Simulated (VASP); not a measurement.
# ZnSe (F-43m) in VASP: notebook, part 2 of 2

VASP 6.6.1. The steps go on from the part before.

## 3. Single point, PBE

INCAR reads:

```
  PREC = Accurate
  ENCUT = 500
  EDIFF = 1E-6
  ISMEAR = 0
  SIGMA = 0.02
  LREAL = False
  LASPH = True
  NELM = 120
  ALGO = Normal
  ISIF = 2
  LWAVE = False
  LCHARG = False
  GGA = PE
  NBANDS = 16
  GGA_COMPAT = False
```

KPOINTS reads:

```
Automatic mesh
0
Gamma
  8 8 8
```

POSCAR reads:

```
ZnSe
1.0
    0.0000000000      2.8664716551      2.8664716551
    2.8664716551      0.0000000000      2.8664716551
    2.8664716551      2.8664716551      0.0000000000
Zn Se
1 1
Direct
    0.0000000000      0.0000000000      0.0000000000
    0.2500000000      0.2500000000      0.2500000000
```

Potentials or basis: VASP PAW PBE potentials, release 64 (Zn, Se).

The run is started by

```bash
cat potpaw_PBE.64/Zn/POTCAR potpaw_PBE.64/Se/POTCAR > POTCAR
mpirun -np 1 vasp_std > vasp.out
```

OUTCAR:

```text
PREC = Accurate
   ENCUT = 500
   EDIFF = 1E-6
   ISMEAR = 0
   LREAL = False
   LASPH = True
   NELM = 120
   ISIF = 2
   GGA = PE

 ion  position               nearest neighbor table
   1  0.000  0.000  0.000-   2 2.48   2 2.48   2 2.48   2 2.48
   2  0.250  0.250  0.250-   1 2.48   1 2.48   1 2.48   1 2.48

  LATTYP: Found a face centered cubic cell.
 ALAT       =     5.7329433102

  Lattice vectors:

 A1 = (   0.0000000000,   2.8664716551,   2.8664716551)
 A2 = (   2.8664716551,   0.0000000000,   2.8664716551)
 A3 = (   2.8664716551,   2.8664716551,   0.0000000000)

Analysis of symmetry for initial positions (statically):
=====================================================================
 Subroutine PRICEL returns:
 Original cell was already a primitive cell.

 Routine SETGRP: Setting up the symmetry group for a
 face centered cubic supercell.

 Subroutine GETGRP returns: Found 24 space group operations
 (whereof 24 operations were pure point group operations)
 out of a pool of 48 trial point group operations.

The static configuration has the point symmetry T_d .

Analysis of symmetry for dynamics (positions and initial velocities):
=====================================================================
 Subroutine PRICEL returns:
 Original cell was already a primitive cell.

 Routine SETGRP: Setting up the symmetry group for a
 face centered cubic supercell.

 Subroutine GETGRP returns: Found 24 space group operations
 (whereof 24 operations were pure point group operations)
 out of a pool of 48 trial point group operations.

The dynamic configuration has the point symmetry T_d .

 Subroutine INISYM returns: Found 24 space group operations
 (whereof 24 operations are pure point group operations),
 and found     1 'primitive' translations

----------------------------------------------------------------------------------------

                                     Primitive cell

  volume of cell :      47.1056

  direct lattice vectors                    reciprocal lattice vectors
     0.000000000  2.866471655  2.866471655    -0.174430471  0.174430471  0.174430471
     2.866471655  0.000000000  2.866471655     0.174430471 -0.174430471  0.174430471
     2.866471655  2.866471655  0.000000000     0.174430471  0.174430471 -0.174430471

  length of vectors
     4.053803091  4.053803091  4.053803091     0.302122438  0.302122438  0.302122438

  position of ions in fractional coordinates (direct lattice)
     0.000000000  0.000000000  0.000000000
     0.250000000  0.250000000  0.250000000

  ion indices of the primitive-cell ions
   primitive index   ion index
                 1           1
                 2           2

----------------------------------------------------------------------------------------

 KPOINTS: Automatic mesh

Automatic generation of k-mesh.
 Grid dimensions read from file:
 generate k-points for:    8    8    8

 Generating k-lattice:

  Cartesian coordinates                     Fractional coordinates (reciprocal lattice)
    -0.021803809  0.021803809  0.021803809     0.125000000  0.000000000  0.000000000
     0.021803809 -0.021803809  0.021803809     0.000000000  0.125000000  0.000000000
     0.021803809  0.021803809 -0.021803809     0.000000000  0.000000000  0.125000000

  Length of vectors
     0.037765305  0.037765305  0.037765305

  Shift w.r.t. Gamma in fractional coordinates (k-lattice)
     0.000000000  0.000000000  0.000000000

 Subroutine IBZKPT returns following result:
 ===========================================

 Found     29 irreducible k-points:

 Following reciprocal coordinates:
            Coordinates               Weight
  0.000000  0.000000  0.000000      1.000000
  0.125000  0.000000  0.000000      8.000000
  0.250000  0.000000  0.000000      8.000000
  0.375000  0.000000  0.000000      8.000000
  0.500000  0.000000  0.000000      4.000000
  0.125000  0.125000  0.000000      6.000000
[... 16 lines left out ...]
  0.500000  0.250000  0.125000     48.000000
 -0.375000  0.250000  0.125000     24.000000
 [... further k-points ...]
   k-points           NKPTS =     29   k-points in BZ     NKDIM =     29   number of bands    NBANDS=     16
   number of dos      NEDOS =    301   number of ions     NIONS =      2
   total plane-waves  NPLWV =  27000
   dimension x,y,z NGX =    30 NGY =   30 NGZ =   30
   dimension x,y,z NGXF=    60 NGYF=   60 NGZF=   60
   ions per type =               1   1
   NGX,Y,Z   is equivalent  to a cutoff of  12.30, 12.30, 12.30 a.u.
   NGXF,Y,Z  is equivalent  to a cutoff of  24.61, 24.61, 24.61 a.u.
 SYSTEM =  unknown system
   PREC   = accura    normal or accurate (medium, high low for compatibility)
   ISTART =      0    job   : 0-new  1-cont  2-samecut
   ICHARG =      2    charge: 1-file 2-atom 10-const
   ISPIN  =      1    spin polarized calculation?
   LNONCOLLINEAR =      F non collinear calculations
   LSORBIT =      F    spin-orbit coupling
   LASPH  =      T    aspherical Exc in radial PAW
   ENCUT  =  500.0 eV  36.75 Ry    6.06 a.u.   7.39  7.39  7.39*2*pi/ulx,y,z
   NELM   =    120;   NELMIN=  2; NELMDL= -5     # of ELM steps
   EDIFF  = 0.1E-05   stopping-criterion for ELM
   LREAL  =      F    real-space projection
   EDIFFG = 0.1E-04   stopping-criterion for IOM
   NSW    =      0    number of steps for IOM
   IBRION =     -1    ionic relax: 0-MD 1-quasi-New 2-CG
   NFREE  =      0    steps in history (QN), initial steepest desc. (CG)
   ISIF   =      2    stress and relaxation
   ISYM   =      2    0-nonsym 1-usesym 2-fastsym
   POTIM  = 0.5000    time-step for ionic-motion
   TEBEG  =    0.0;   TEEND  =   0.0 temperature during run
   PSTRESS=    0.0 pullay stress
   NELECT =      18.0000    total number of electrons
   NUPDOWN=      -1.0000    fix difference up-down
   EMIN   =  10.00;   EMAX   =-10.00  energy-range for DOS
   EFERMI =   0.00;   METHOD = LEGACY
   ISMEAR =     0;   SIGMA  =   0.02  broadening in eV -4-tet -1-fermi 0-gaus
   EFERMI_NEDOS =   21; number of points for ismear=-14 and -15
   IALGO  =     38    algorithm
   IMIX   =      4    mixing-type and parameters
     AMIX     =   0.40;   BMIX     =  1.00
     AMIX_MAG =   1.60;   BMIX_MAG =  1.00
  volume/ion in A,a.u.               =      23.55       158.94
  Fermi-wavevector in a.u.,A,eV,Ry     =   1.187977  2.244951 19.201756  1.411289
  Thomas-Fermi vector in A             =   2.324117
   LORBIT       =      0    0 simple, 1 ext, 2 COOP (PROOUT), +10 PAW based schemes
   GGA     = PE    functional components
   LHFCALC =     F    Hartree Fock is set to
   AEXX    =    0.0000 exact exchange contribution
   IVDW    =     0    specifies the selected vdW correction
   LEPSILON=     F    determine dielectric tensor
   LRPA    =     F    only Hartree local field effects (RPA)
 non-spin polarized calculation
 Gauss-broadening in eV      SIGMA  =   0.02
  energy-cutoff  :      500.00
  volume of cell :       47.11
 maximum number of plane-waves:      1243
 NGX is ok and might be reduce to    30

 number of electron      18.0000017 magnetization

 Free energy of the ion-electron system (eV)
  ---------------------------------------------------
  ext. energy  EPLUGINS =         0.00000000
  ---------------------------------------------------
  free energy    TOTEN  =        -6.03233424 eV

  energy without entropy =       -6.03233424  energy(sigma->0) =       -6.03233424

 E-fermi :   1.4100     XC(G=0):  -9.1655

 val. band max:        1.3243261386   @ k =   0.0000   0.0000   0.0000
 cond. band min:       2.4776102757   @ k =   0.0000   0.0000   0.0000
 fundamental gap:      1.1532841371
 Fermi energy:         1.4099842825

 k-point     1 :       0.0000    0.0000    0.0000
  band No.  band energies     occupation
      1     -11.7202      2.00000
      2      -5.1026      2.00000
      3      -5.1026      2.00000
      4      -5.1026      2.00000
      5      -4.7633      2.00000
      6      -4.7633      2.00000
[... 8 lines left out ...]
     15      12.7125      0.00000
     16      12.7125      0.00000
[... 419 lines left out ...]
 k-point    24 :      -0.3750    0.2500    0.1250
  band No.  band energies     occupation
      1     -10.8667      2.00000
      2      -5.0043      2.00000
      3      -4.9723      2.00000
      4      -4.7902      2.00000
      5      -4.7563      2.00000
      6      -4.5698      2.00000
[... 8 lines left out ...]
     15      13.9454      0.00000
     16      14.7362      0.00000

 [... further k-points ...]

------------------------ aborting loop because EDIFF is reached ----------------------------------------

  FORCE on cell =-STRESS in cart. coord.  units (eV):
  Direction    XX          YY          ZZ          XY          YZ          ZX
  --------------------------------------------------------------------------------------
  -------------------------------------------------------------------------------------
  Total        0.0593165      0.0593165      0.0593165      0.0000000     -0.0000000      0.0000000
  in kB        2.0174985      2.0174985      2.0174985      0.0000000     -0.0000000      0.0000000
  external PRESSURE =       2.0174985 kB  Pullay stress =       0.0000000 kB

 VOLUME and BASIS-vectors are now :
 -----------------------------------------------------------------------------
  energy-cutoff  :      500.00
  volume of cell :       47.11
      direct lattice vectors                 reciprocal lattice vectors
     0.000000000  2.866471655  2.866471655    -0.174430471  0.174430471  0.174430471
     2.866471655  0.000000000  2.866471655     0.174430471 -0.174430471  0.174430471
     2.866471655  2.866471655  0.000000000     0.174430471  0.174430471 -0.174430471

 POSITION                                       TOTAL-FORCE (eV/Angst)
 -----------------------------------------------------------------------------------
      0.00000      0.00000      0.00000        -0.000000     -0.000000     -0.000000
      1.43324      1.43324      1.43324         0.000000      0.000000      0.000000
 -----------------------------------------------------------------------------------
    total drift:                               -0.000000     -0.000000     -0.000001

  FREE ENERGIE OF THE ION-ELECTRON SYSTEM (eV)
  ---------------------------------------------------
  free  energy   TOTEN  =        -6.0323342410 eV

  energy  without entropy=       -6.0323342410  energy(sigma->0) =       -6.03233424
```

OSZICAR:

```text
N       E                     dE             d eps       ncg     rms          rms(c)
DAV:   1     0.867951622274E+02    0.86795E+02   -0.86574E+03   928   0.124E+03
DAV:   2    -0.798092649135E+00   -0.87593E+02   -0.82488E+02  1032   0.247E+02
DAV:   3    -0.627948034795E+01   -0.54814E+01   -0.54625E+01  1176   0.618E+01
DAV:   4    -0.632189641425E+01   -0.42416E-01   -0.42412E-01  1144   0.565E+00
DAV:   5    -0.632210092909E+01   -0.20451E-03   -0.20451E-03  1136   0.357E-01    0.447E+00
DAV:   6    -0.605040638415E+01    0.27169E+00   -0.53338E-01  1392   0.231E+01    0.343E+00
DAV:   7    -0.603212187749E+01    0.18285E-01   -0.14834E-01  1064   0.339E+00    0.147E+00
DAV:   8    -0.603196877123E+01    0.15311E-03   -0.42225E-03  1240   0.614E-01    0.434E-01
DAV:   9    -0.603222967916E+01   -0.26091E-03   -0.10553E-03  1064   0.244E-01    0.672E-02
DAV:  10    -0.603233130665E+01   -0.10163E-03   -0.15549E-04  1224   0.945E-02    0.173E-02
DAV:  11    -0.603233290773E+01   -0.16011E-05   -0.28733E-05  1024   0.445E-02    0.488E-03
DAV:  12    -0.603233414805E+01   -0.12403E-05   -0.38512E-06  1240   0.129E-02    0.319E-03
DAV:  13    -0.603233424103E+01   -0.92973E-07   -0.58440E-07   880   0.585E-03
   1 F= -.60323342E+01 E0= -.60323342E+01  d E =-.714341E-12
```

It took 24 s on 1 thread of Intel Xeon 8481C, shared host; peak memory 0.18 GiB.

Results:

```
Free energy            : -6.0323 eV
Pressure               : 0.2 GPa
Band gap on the k mesh : 1.15 eV
```
